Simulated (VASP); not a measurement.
# ThH2 (I4/mmm) in VASP: further runs

Runs on ThH2. Level: LDA. Tasks: single point.

Everything below comes from runs of VASP 6.6.1. Logs are shortened: lines on timing, memory, paths and dates and some standing lists are left out, and cuts for length are marked.

## Step 1: The cell of the first run

Symmetry: I4/mmm, No. 139, tetragonal system. The conventional cell has a = 4.100 Å, b = 4.100 Å, c = 5.030 Å, α = 90.00°, β = 90.00°, γ = 90.00°. Within 3.2 Å of Th (site symmetry 4/mmm) lie 8 H at 2.40 Å. Within 3.2 Å of H (site symmetry -4m2) lie 4 Th at 2.40 Å and 6 H at 2.51 to 2.90 Å.

## Step 2: Single point, LDA

File INCAR:

```
ALGO = Normal
EDIFF = 1E-6
ENCUT = 500
GGA_COMPAT = F
ISIF = 2
ISMEAR = -1
LASPH = T
LCHARG = F
LMAXMIX = 6
LREAL = F
LWAVE = F
NBANDS = 14
NELM = 200
PREC = Accurate
SIGMA = 0.1
```

File KPOINTS:

```
k-points
0
Gamma
  8 8 8
```

File POSCAR:

```
ThH2
1.0
   -2.0500000000      2.0500000000      2.5150000000
    2.0500000000     -2.0500000000      2.5150000000
    2.0500000000      2.0500000000     -2.5150000000
Th H
1 2
Direct
    0.0000000000      0.0000000000      0.0000000000
    0.7500000000      0.2500000000      0.5000000000
    0.2500000000      0.7500000000      0.5000000000
```

Potentials or basis: VASP PAW LDA potentials, release 64 (Th, H).

Run with:

```sh
$ cat potpaw_LDA.64/Th/POTCAR potpaw_LDA.64/H/POTCAR > POTCAR
$ mpirun -np 1 vasp_std > vasp.out
```

OUTCAR:

```text
EDIFF = 1E-6
   ENCUT = 500
   ISIF = 2
   ISMEAR = -1
   LASPH = T
   LREAL = F
   NELM = 200
   PREC = Accurate

 ion  position               nearest neighbor table
   1  0.000  0.000  0.000-
   2  0.750  0.250  0.500-
   3  0.250  0.750  0.500-

  LATTYP: Found a body centered tetragonal cell.
 ALAT       =     4.1000000000
 C/A-ratio  =     1.2268292683

  Lattice vectors:

 A1 = (  -2.0500000000,   2.0500000000,   2.5150000000)
 A2 = (   2.0500000000,  -2.0500000000,   2.5150000000)
 A3 = (   2.0500000000,   2.0500000000,  -2.5150000000)

Analysis of symmetry for initial positions (statically):
=====================================================================
 Subroutine PRICEL returns:
 Original cell was already a primitive cell.

 Routine SETGRP: Setting up the symmetry group for a
 body centered tetragonal supercell.

 Subroutine GETGRP returns: Found 16 space group operations
 (whereof 16 operations were pure point group operations)
 out of a pool of 16 trial point group operations.

The static configuration has the point symmetry D_4h.

Analysis of symmetry for dynamics (positions and initial velocities):
=====================================================================
 Subroutine PRICEL returns:
 Original cell was already a primitive cell.

 Routine SETGRP: Setting up the symmetry group for a
 body centered tetragonal supercell.

 Subroutine GETGRP returns: Found 16 space group operations
 (whereof 16 operations were pure point group operations)
 out of a pool of 16 trial point group operations.

The dynamic configuration has the point symmetry D_4h.

 Subroutine INISYM returns: Found 16 space group operations
 (whereof 16 operations are pure point group operations),
 and found     1 'primitive' translations

----------------------------------------------------------------------------------------

                                     Primitive cell

  volume of cell :      42.2771

  direct lattice vectors                    reciprocal lattice vectors
    -2.050000000  2.050000000  2.515000000     0.000000000  0.243902439  0.198807157
     2.050000000 -2.050000000  2.515000000     0.243902439  0.000000000  0.198807157
     2.050000000  2.050000000 -2.515000000     0.243902439  0.243902439  0.000000000

  length of vectors
     3.837997525  3.837997525  3.837997525     0.314662812  0.314662812  0.344930137

  position of ions in fractional coordinates (direct lattice)
     0.000000000  0.000000000  0.000000000
     0.750000000  0.250000000  0.500000000
     0.250000000  0.750000000  0.500000000

  ion indices of the primitive-cell ions
   primitive index   ion index
                 1           1
                 2           2
                 3           3

----------------------------------------------------------------------------------------

 KPOINTS: k-points

Automatic generation of k-mesh.
 Grid dimensions read from file:
 generate k-points for:    8    8    8

 Generating k-lattice:

  Cartesian coordinates                     Fractional coordinates (reciprocal lattice)
     0.000000000  0.030487805  0.024850895     0.125000000  0.000000000 -0.000000000
     0.030487805  0.000000000  0.024850895     0.000000000  0.125000000 -0.000000000
     0.030487805  0.030487805  0.000000000     0.000000000  0.000000000  0.125000000

  Length of vectors
     0.039332852  0.039332852  0.043116267

  Shift w.r.t. Gamma in fractional coordinates (k-lattice)
     0.000000000  0.000000000  0.000000000

 Subroutine IBZKPT returns following result:
 ===========================================

 Found     59 irreducible k-points:

 Following reciprocal coordinates:
            Coordinates               Weight
  0.000000  0.000000  0.000000      1.000000
  0.125000 -0.000000  0.000000      8.000000
  0.250000 -0.000000  0.000000      8.000000
  0.375000 -0.000000  0.000000      8.000000
  0.500000 -0.000000  0.000000      4.000000
  0.125000  0.125000  0.000000      8.000000
[... 16 lines left out ...]
  0.250000  0.125000  0.125000     16.000000
  0.375000  0.125000  0.125000      8.000000
 [... further k-points ...]
   k-points           NKPTS =     59   k-points in BZ     NKDIM =     59   number of bands    NBANDS=     14
   number of dos      NEDOS =    301   number of ions     NIONS =      3
   total plane-waves  NPLWV =  21952
   dimension x,y,z NGX =    28 NGY =   28 NGZ =   28
   dimension x,y,z NGXF=    56 NGYF=   56 NGZF=   56
   ions per type =               1   2
   NGX,Y,Z   is equivalent  to a cutoff of  12.13, 12.13, 12.13 a.u.
   NGXF,Y,Z  is equivalent  to a cutoff of  24.26, 24.26, 24.26 a.u.
 SYSTEM =  unknown system
   PREC   = accura    normal or accurate (medium, high low for compatibility)
   ISTART =      0    job   : 0-new  1-cont  2-samecut
   ICHARG =      2    charge: 1-file 2-atom 10-const
   ISPIN  =      1    spin polarized calculation?
   LNONCOLLINEAR =      F non collinear calculations
   LSORBIT =      F    spin-orbit coupling
   LASPH  =      T    aspherical Exc in radial PAW
   ENCUT  =  500.0 eV  36.75 Ry    6.06 a.u.   7.00  7.00  7.00*2*pi/ulx,y,z
   NELM   =    200;   NELMIN=  2; NELMDL= -5     # of ELM steps
   EDIFF  = 0.1E-05   stopping-criterion for ELM
   LREAL  =      F    real-space projection
   EDIFFG = 0.1E-04   stopping-criterion for IOM
   NSW    =      0    number of steps for IOM
   IBRION =     -1    ionic relax: 0-MD 1-quasi-New 2-CG
   NFREE  =      0    steps in history (QN), initial steepest desc. (CG)
   ISIF   =      2    stress and relaxation
   ISYM   =      2    0-nonsym 1-usesym 2-fastsym
   POTIM  = 0.5000    time-step for ionic-motion
   TEBEG  =    0.0;   TEEND  =   0.0 temperature during run
   PSTRESS=    0.0 pullay stress
   NELECT =      14.0000    total number of electrons
   NUPDOWN=      -1.0000    fix difference up-down
   EMIN   =  10.00;   EMAX   =-10.00  energy-range for DOS
   EFERMI =   0.00;   METHOD = LEGACY
   ISMEAR =    -1;   SIGMA  =   0.10  broadening in eV -4-tet -1-fermi 0-gaus
   EFERMI_NEDOS =   21; number of points for ismear=-14 and -15
   IALGO  =     38    algorithm
   IMIX   =      4    mixing-type and parameters
     AMIX     =   0.40;   BMIX     =  1.00
     AMIX_MAG =   1.60;   BMIX_MAG =  1.00
  volume/ion in A,a.u.               =      14.09        95.10
  Fermi-wavevector in a.u.,A,eV,Ry     =   1.132615  2.140332 17.453779  1.282817
  Thomas-Fermi vector in A             =   2.269316
   LORBIT       =      0    0 simple, 1 ext, 2 COOP (PROOUT), +10 PAW based schemes
   GGA     = CA    functional components
   LHFCALC =     F    Hartree Fock is set to
   AEXX    =    0.0000 exact exchange contribution
   IVDW    =     0    specifies the selected vdW correction
   LEPSILON=     F    determine dielectric tensor
   LRPA    =     F    only Hartree local field effects (RPA)
 non-spin polarized calculation
  energy-cutoff  :      500.00
  volume of cell :       42.28
 maximum number of plane-waves:      1090
   NGX = 13   NGY = 13   NGZ = 13

 number of electron      14.0000000 magnetization

 Free energy of the ion-electron system (eV)
  ---------------------------------------------------
  ext. energy  EPLUGINS =         0.00000000
  ---------------------------------------------------
  free energy    TOTEN  =       -16.72321245 eV

  energy without entropy =      -16.68584042  energy(sigma->0) =      -16.70452643

 E-fermi :   6.0389     XC(G=0): -10.5236

 val. band max:        6.0311550464   @ k =   0.1250   0.1250   0.0000
 cond. band min:       6.0807975323   @ k =  -0.1250   0.2500   0.1250
 fundamental gap:      0.0496424859
 Fermi energy:         6.0388969047

 k-point     1 :       0.0000    0.0000    0.0000
  band No.  band energies     occupation
      1     -33.9308      2.00000
      2     -11.3626      2.00000
      3     -11.3626      2.00000
      4     -11.3080      2.00000
      5      -1.8999      2.00000
      6       2.4728      2.00000
      7       5.9604      1.37330
      8       5.9604      1.37330
      9       6.8750      0.00047
     10       7.0740      0.00006
     11       7.0740      0.00006
     12       7.6790      0.00000
     13       8.0689      0.00000
     14       8.3485      0.00000

 k-point     2 :       0.1250   -0.0000    0.0000
  band No.  band energies     occupation
      1     -33.9188      2.00000
      2     -11.5702      2.00000
      3     -11.4027      2.00000
      4     -11.3358      2.00000
      5      -1.4681      2.00000
      6       2.0760      2.00000
      7       6.0067      1.15942
      8       6.3220      0.11130
      9       6.7588      0.00149
     10       7.0117      0.00012
     11       7.3252      0.00001
     12       7.6361      0.00000
     13       7.9753      0.00000
     14       8.3613      0.00000

 k-point     3 :       0.2500   -0.0000    0.0000
  band No.  band energies     occupation
      1     -33.8895      2.00000
      2     -12.0592      2.00000
      3     -11.4975      2.00000
      4     -11.3593      2.00000
      5      -0.6444      2.00000
      6       1.7210      2.00000
      7       5.8968      1.61104
      8       6.5010      0.01950
      9       6.8317      0.00072
     10       7.0874      0.00006
     11       7.5241      0.00000
     12       7.8172      0.00000
     13       7.9868      0.00000
     14       8.3908      0.00000

 k-point     4 :       0.3750   -0.0000    0.0000
  band No.  band energies     occupation
      1     -33.8599      2.00000
      2     -12.4916      2.00000
      3     -11.5899      2.00000
      4     -11.3810      2.00000
      5      -0.4343      2.00000
      6       2.3331      2.00000
      7       5.6625      1.95465
      8       6.4865      0.02249
      9       7.1363      0.00003
     10       7.2495      0.00001
     11       7.3727      0.00000
     12       8.0549      0.00000
     13       8.0700      0.00000
     14       8.3687      0.00000

 k-point     5 :       0.5000   -0.0000    0.0000
  band No.  band energies     occupation
      1     -33.8476      2.00000
      2     -12.6577      2.00000
      3     -11.6274      2.00000
      4     -11.3899      2.00000
      5      -0.4985      2.00000
      6       2.8314      2.00000
      7       5.5607      1.98339
      8       6.6978      0.00275
      9       7.0845      0.00006
     10       7.3082      0.00001
     11       7.3649      0.00000
[... 276 lines left out ...]
 k-point    22 :       0.1250    0.1250    0.1250
  band No.  band energies     occupation
      1     -33.8719      2.00000
      2     -12.2239      2.00000
      3     -11.6109      2.00000
      4     -11.4725      2.00000
      5       0.2771      2.00000
      6       1.2253      2.00000
      7       5.2200      1.99944
      8       6.8846      0.00042
      9       7.1257      0.00004
     10       7.2475      0.00001
     11       7.6213      0.00000
     12       7.7976      0.00000
     13       7.9468      0.00000
     14       8.3221      0.00000

 k-point    23 :       0.2500    0.1250    0.1250
  band No.  band energies     occupation
      1     -33.8493      2.00000
      2     -12.4184      2.00000
      3     -11.8135      2.00000
      4     -11.5238      2.00000
      5       0.5792      2.00000
      6       1.6807      2.00000
      7       5.1204      1.99979
      8       7.0499      0.00008
      9       7.1404      0.00003
     10       7.4502      0.00000
     11       7.4601      0.00000
     12       7.8617      0.00000
     13       8.0610      0.00000
     14       8.2611      0.00000

 k-point    24 :       0.3750    0.1250    0.1250
  band No.  band energies     occupation
      1     -33.8399      2.00000
      2     -12.4797      2.00000
      3     -11.9137      2.00000
      4     -11.5446      2.00000
      5       0.5006      2.00000
      6       2.1422      2.00000
      7       5.3271      1.99838
      8       6.9274      0.00028
      9       7.2654      0.00001
     10       7.3355      0.00000
     11       7.3719      0.00000
     12       8.0163      0.00000
     13       8.0578      0.00000
     14       8.2071      0.00000

 [... further k-points ...]

------------------------ aborting loop because EDIFF is reached ----------------------------------------

  FORCE on cell =-STRESS in cart. coord.  units (eV):
  Direction    XX          YY          ZZ          XY          YZ          ZX
  --------------------------------------------------------------------------------------
  -------------------------------------------------------------------------------------
  Total       -1.8939176     -1.8939176     -1.8658673      0.0000000     -0.0000000      0.0000000
  in kB      -71.7738050    -71.7738050    -70.7107791      0.0000000     -0.0000000      0.0000000
  external PRESSURE =     -71.4194630 kB  Pullay stress =       0.0000000 kB

 VOLUME and BASIS-vectors are now :
 -----------------------------------------------------------------------------
  energy-cutoff  :      500.00
  volume of cell :       42.28
      direct lattice vectors                 reciprocal lattice vectors
    -2.050000000  2.050000000  2.515000000     0.000000000  0.243902439  0.198807157
     2.050000000 -2.050000000  2.515000000     0.243902439  0.000000000  0.198807157
     2.050000000  2.050000000 -2.515000000     0.243902439  0.243902439  0.000000000

 POSITION                                       TOTAL-FORCE (eV/Angst)
 -----------------------------------------------------------------------------------
      0.00000      0.00000      0.00000        -0.000000     -0.000000      0.000000
      0.00000      2.05000      1.25750         0.000000     -0.000000      0.000000
      2.05000      0.00000      1.25750        -0.000000      0.000000     -0.000000
 -----------------------------------------------------------------------------------
    total drift:                               -0.000000     -0.000000      0.000000

  FREE ENERGIE OF THE ION-ELECTRON SYSTEM (eV)
  ---------------------------------------------------
  free  energy   TOTEN  =       -16.7232124452 eV

  energy  without entropy=      -16.6858404179  energy(sigma->0) =      -16.70452643
```

It took 15 s on 1 thread of Intel Xeon 6975P-C (Granite Rapids), shared host; peak memory 0.18 GiB.

Results:

```
Free energy            : -16.7232 eV
Pressure               : -7.1 GPa
Band gap on the k mesh : zero (bands 7 and 8 overlap by 0.42 eV)
```

Caveat: the cell stands under tension; spin-orbit coupling is left out, which moves the levels of the heavy elements.

(Part 1 of 2 ends here.)

The gap in the log of VASP goes by the Fermi energy; the results here count the filled bands.